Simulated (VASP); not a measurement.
# W (Im-3m) in VASP: relaxation of cell and atoms with PBE

Aim: the relaxation of cell and atoms of W with PBE.

All numbers are computed with VASP 6.6.1; they aren't measurements. Logs are shortened: lines on timing, memory, paths and dates and some standing lists are left out, and cuts for length are marked.

## Step 1: The cell of the first run

It takes space group Im-3m (No. 229, cubic). Conventional cell: a = 3.183 Å, b = 3.183 Å, c = 3.183 Å, α = 90.00°, β = 90.00°, γ = 90.00°. Within 3.6 Å of W (site symmetry m-3m) lie 14 W at 2.76 to 3.18 Å.

## Step 2: Relaxation of cell and atoms, PBE

File INCAR:

```
SYSTEM = W
PREC = Accurate ; ENCUT = 500
EDIFF = 1E-7 ; ISMEAR = -1
SIGMA = 0.15 ; LREAL = .FALSE.
LASPH = .TRUE. ; NELM = 120
ALGO = Normal ; ISIF = 3
LWAVE = .FALSE. ; LCHARG = .FALSE.
GGA = PE ; IBRION = 2
NSW = 80 ; EDIFFG = -0.001
GGA_COMPAT = .FALSE. ; NELMIN = 4
```

File KPOINTS:

```
Automatic mesh
0
G
  16 16 16
  0 0 0
```

File POSCAR:

```
W
1.0
   -1.5914677042      1.5914677042      1.5914677042
    1.5914677042     -1.5914677042      1.5914677042
    1.5914677042      1.5914677042     -1.5914677042
W
1
Direct
    0.0000000000      0.0000000000      0.0000000000
```

Potentials or basis: VASP PAW PBE potentials, release 64 (W_sv).

Launch:

```
cat potpaw_PBE.64/W_sv/POTCAR > POTCAR
mpirun -np 1 vasp_std > vasp.out
```

OUTCAR:

```text
SYSTEM = W
   PREC = Accurate
   ENCUT = 500
   EDIFF = 1E-7
   ISMEAR = -1
   LREAL = .FALSE.
   LASPH = .TRUE.
   NELM = 120
   ISIF = 3
   GGA = PE
   IBRION = 2
   NSW = 80
   EDIFFG = -0.001
   NELMIN = 4

 ion  position               nearest neighbor table
   1  0.000  0.000  0.000-

  LATTYP: Found a body centered cubic cell.
 ALAT       =     3.1829354084

  Lattice vectors:

 A1 = (  -1.5914677042,   1.5914677042,   1.5914677042)
 A2 = (   1.5914677042,  -1.5914677042,   1.5914677042)
 A3 = (   1.5914677042,   1.5914677042,  -1.5914677042)

Analysis of symmetry for initial positions (statically):
=====================================================================
 Subroutine PRICEL returns:
 Original cell was already a primitive cell.

 Routine SETGRP: Setting up the symmetry group for a
 body centered cubic supercell.

 Subroutine GETGRP returns: Found 48 space group operations
 (whereof 48 operations were pure point group operations)
 out of a pool of 48 trial point group operations.

The static configuration has the point symmetry O_h .

Analysis of symmetry for dynamics (positions and initial velocities):
=====================================================================
 Subroutine PRICEL returns:
 Original cell was already a primitive cell.

 Routine SETGRP: Setting up the symmetry group for a
 body centered cubic supercell.

 Subroutine GETGRP returns: Found 48 space group operations
 (whereof 48 operations were pure point group operations)
 out of a pool of 48 trial point group operations.

The dynamic configuration has the point symmetry O_h .

 Subroutine INISYM returns: Found 48 space group operations
 (whereof 48 operations are pure point group operations),
 and found     1 'primitive' translations

----------------------------------------------------------------------------------------

                                     Primitive cell

  volume of cell :      16.1233

  direct lattice vectors                    reciprocal lattice vectors
    -1.591467704  1.591467704  1.591467704     0.000000000  0.314175398  0.314175398
     1.591467704 -1.591467704  1.591467704     0.314175398  0.000000000  0.314175398
     1.591467704  1.591467704 -1.591467704     0.314175398  0.314175398  0.000000000

  length of vectors
     2.756502922  2.756502922  2.756502922     0.444311109  0.444311109  0.444311109

  position of ions in fractional coordinates (direct lattice)
     0.000000000  0.000000000  0.000000000

  ion indices of the primitive-cell ions
   primitive index   ion index
                 1           1

----------------------------------------------------------------------------------------

 KPOINTS: Automatic mesh

Automatic generation of k-mesh.
 Grid dimensions read from file:
 generate k-points for:   16   16   16

 Generating k-lattice:

  Cartesian coordinates                     Fractional coordinates (reciprocal lattice)
     0.000000000  0.019635962  0.019635962     0.062500000  0.000000000  0.000000000
     0.019635962  0.000000000  0.019635962     0.000000000  0.062500000  0.000000000
     0.019635962  0.019635962  0.000000000     0.000000000  0.000000000  0.062500000

  Length of vectors
     0.027769444  0.027769444  0.027769444

  Shift w.r.t. Gamma in fractional coordinates (k-lattice)
     0.000000000  0.000000000  0.000000000

 Subroutine IBZKPT returns following result:
 ===========================================

 Found    145 irreducible k-points:

 Following reciprocal coordinates:
            Coordinates               Weight
  0.000000  0.000000  0.000000      1.000000
  0.062500  0.000000  0.000000     12.000000
  0.125000  0.000000  0.000000     12.000000
  0.187500  0.000000  0.000000     12.000000
  0.250000  0.000000  0.000000     12.000000
  0.312500  0.000000  0.000000     12.000000
[... 16 lines left out ...]
  0.187500  0.187500  0.000000     24.000000
  0.250000  0.187500  0.000000     48.000000
 [... further k-points ...]
   k-points           NKPTS =    145   k-points in BZ     NKDIM =    145   number of bands    NBANDS=     11
   number of dos      NEDOS =    301   number of ions     NIONS =      1
   total plane-waves  NPLWV =   8000
   dimension x,y,z NGX =    20 NGY =   20 NGZ =   20
   dimension x,y,z NGXF=    40 NGYF=   40 NGZF=   40
   ions per type =               1
   NGX,Y,Z   is equivalent  to a cutoff of  12.06, 12.06, 12.06 a.u.
   NGXF,Y,Z  is equivalent  to a cutoff of  24.12, 24.12, 24.12 a.u.
 SYSTEM =  W
   PREC   = accura    normal or accurate (medium, high low for compatibility)
   ISTART =      0    job   : 0-new  1-cont  2-samecut
   ICHARG =      2    charge: 1-file 2-atom 10-const
   ISPIN  =      1    spin polarized calculation?
   LNONCOLLINEAR =      F non collinear calculations
   LSORBIT =      F    spin-orbit coupling
   LASPH  =      T    aspherical Exc in radial PAW
   ENCUT  =  500.0 eV  36.75 Ry    6.06 a.u.   5.03  5.03  5.03*2*pi/ulx,y,z
   NELM   =    120;   NELMIN=  4; NELMDL= -5     # of ELM steps
   EDIFF  = 0.1E-06   stopping-criterion for ELM
   LREAL  =      F    real-space projection
   EDIFFG = -.1E-02   stopping-criterion for IOM
   NSW    =     80    number of steps for IOM
   IBRION =      2    ionic relax: 0-MD 1-quasi-New 2-CG
   NFREE  =      1    steps in history (QN), initial steepest desc. (CG)
   ISIF   =      3    stress and relaxation
   ISYM   =      2    0-nonsym 1-usesym 2-fastsym
   POTIM  = 0.5000    time-step for ionic-motion
   TEBEG  =    0.0;   TEEND  =   0.0 temperature during run
   PSTRESS=    0.0 pullay stress
   NELECT =      14.0000    total number of electrons
   NUPDOWN=      -1.0000    fix difference up-down
   EMIN   =  10.00;   EMAX   =-10.00  energy-range for DOS
   EFERMI =   0.00;   METHOD = LEGACY
   ISMEAR =    -1;   SIGMA  =   0.15  broadening in eV -4-tet -1-fermi 0-gaus
   EFERMI_NEDOS =   21; number of points for ismear=-14 and -15
   IALGO  =     38    algorithm
   IMIX   =      4    mixing-type and parameters
     AMIX     =   0.40;   BMIX     =  1.00
     AMIX_MAG =   1.60;   BMIX_MAG =  1.00
  volume/ion in A,a.u.               =      16.12       108.81
  Fermi-wavevector in a.u.,A,eV,Ry     =   1.561827  2.951426 33.188754  2.439305
  Thomas-Fermi vector in A             =   2.664835
   LORBIT       =      0    0 simple, 1 ext, 2 COOP (PROOUT), +10 PAW based schemes
   GGA     = PE    functional components
   LHFCALC =     F    Hartree Fock is set to
   AEXX    =    0.0000 exact exchange contribution
   IVDW    =     0    specifies the selected vdW correction
   LEPSILON=     F    determine dielectric tensor
   LRPA    =     F    only Hartree local field effects (RPA)
 conjugate gradient relaxation of ions
 non-spin polarized calculation
  energy-cutoff  :      500.00
  volume of cell :       16.12
 maximum number of plane-waves:       420
   NGX =  9   NGY =  9   NGZ =  9

--------------------------------------- Ionic step        1  -------------------------------------------

 number of electron      14.0000001 magnetization

 Free energy of the ion-electron system (eV)
  ---------------------------------------------------
  ext. energy  EPLUGINS =         0.00000000
  ---------------------------------------------------
  free energy    TOTEN  =       -12.97441440 eV

  energy without entropy =      -12.94113121  energy(sigma->0) =      -12.95777281

------------------------ aborting loop because EDIFF is reached ----------------------------------------

  FORCE on cell =-STRESS in cart. coord.  units (eV):
  Direction    XX          YY          ZZ          XY          YZ          ZX
  --------------------------------------------------------------------------------------
  -------------------------------------------------------------------------------------
  Total        0.0665516      0.0665516      0.0665516     -0.0000000     -0.0000000      0.0000000
  in kB        6.6132591      6.6132591      6.6132591     -0.0000000     -0.0000000      0.0000000
  external PRESSURE =       6.6132591 kB  Pullay stress =       0.0000000 kB
[... 55 lines left out ...]
  energy  without entropy=      -12.9400747279  energy(sigma->0) =      -12.95685253

--------------------------------------- Ionic step        3  -------------------------------------------

 number of electron      14.0000000 magnetization

 Free energy of the ion-electron system (eV)
  ---------------------------------------------------
  ext. energy  EPLUGINS =         0.00000000
  ---------------------------------------------------
  free energy    TOTEN  =       -12.97448426 eV

  energy without entropy =      -12.94114015  energy(sigma->0) =      -12.95781220

 E-fermi :  11.1478     XC(G=0): -13.5323

 val. band max:       11.1433815589   @ k =  -0.3125   0.3125   0.2500
 cond. band min:      11.1806126134   @ k =  -0.1250   0.1875   0.0625
 fundamental gap:      0.0372310545
 Fermi energy:        11.1478273035

 k-point     1 :       0.0000    0.0000    0.0000
  band No.  band energies     occupation
      1     -63.0365      2.00000
      2     -26.6263      2.00000
      3     -26.6263      2.00000
      4     -26.6263      2.00000
      5       1.6374      2.00000
      6       9.9730      1.99921
      7       9.9730      1.99921
      8       9.9730      1.99921
      9      13.3865      0.00000
     10      13.3865      0.00000
     11      25.6414      0.00000
[... 309 lines left out ...]
 k-point    24 :       0.2500    0.1875    0.0000
  band No.  band energies     occupation
      1     -62.9276      2.00000
      2     -27.5772      2.00000
      3     -27.0220      2.00000
      4     -26.7306      2.00000
      5       5.8897      2.00000
      6       8.1112      2.00000
      7       8.8833      2.00000
      8      12.7119      0.00006
      9      14.2025      0.00000
     10      16.3417      0.00000
     11      23.4170      0.00000

 [... further k-points ...]
[... 5 lines left out ...]
  --------------------------------------------------------------------------------------
  -------------------------------------------------------------------------------------
  Total        0.0009392      0.0009392      0.0009392      0.0000000      0.0000000     -0.0000000
  in kB        0.0931292      0.0931292      0.0931292      0.0000000      0.0000000     -0.0000000
  external PRESSURE =       0.0931292 kB  Pullay stress =       0.0000000 kB
[... 16 lines left out ...]
  FREE ENERGIE OF THE ION-ELECTRON SYSTEM (eV)
  ---------------------------------------------------
  free  energy   TOTEN  =       -12.9744842561 eV

  energy  without entropy=      -12.9411401526  energy(sigma->0) =      -12.95781220

 reached required accuracy - stopping structural energy minimisation
```

Run time: 69 s. Hardware: 1 thread of Intel Xeon 8259CL, shared host; peak memory 0.15 GiB.

Results:

| Quantity | Value |
| --- | --- |
| Free energy | -12.9745 eV |
| Relaxed volume | 16.16 Å³/atom |
| Relaxed cell | a = 2.758 Å, b = 2.758 Å, c = 2.758 Å, α = 109.47°, β = 109.47°, γ = 109.47° |
| Space group after relaxing (to 0.1 Å) | Im-3m (No. 229) |
| Energy gained by relaxing | 0.1 meV/atom |
| Ionic steps | 3 |
| Pressure after relaxing | 0.0 GPa |
| Band gap on the k mesh | zero (bands 7 and 8 overlap by 6.23 eV) |

Final structure:
```
CELL_PARAMETERS angstrom
-1.59260 1.59260 1.59260
1.59260 -1.59260 1.59260
1.59260 1.59260 -1.59260
ATOMIC_POSITIONS crystal
W 0.00000 0.00000 0.00000
```

Caveat: spin-orbit coupling is left out, which moves the levels of the heavy elements.

The gap in the log of VASP goes by the Fermi energy; the results here count the filled bands.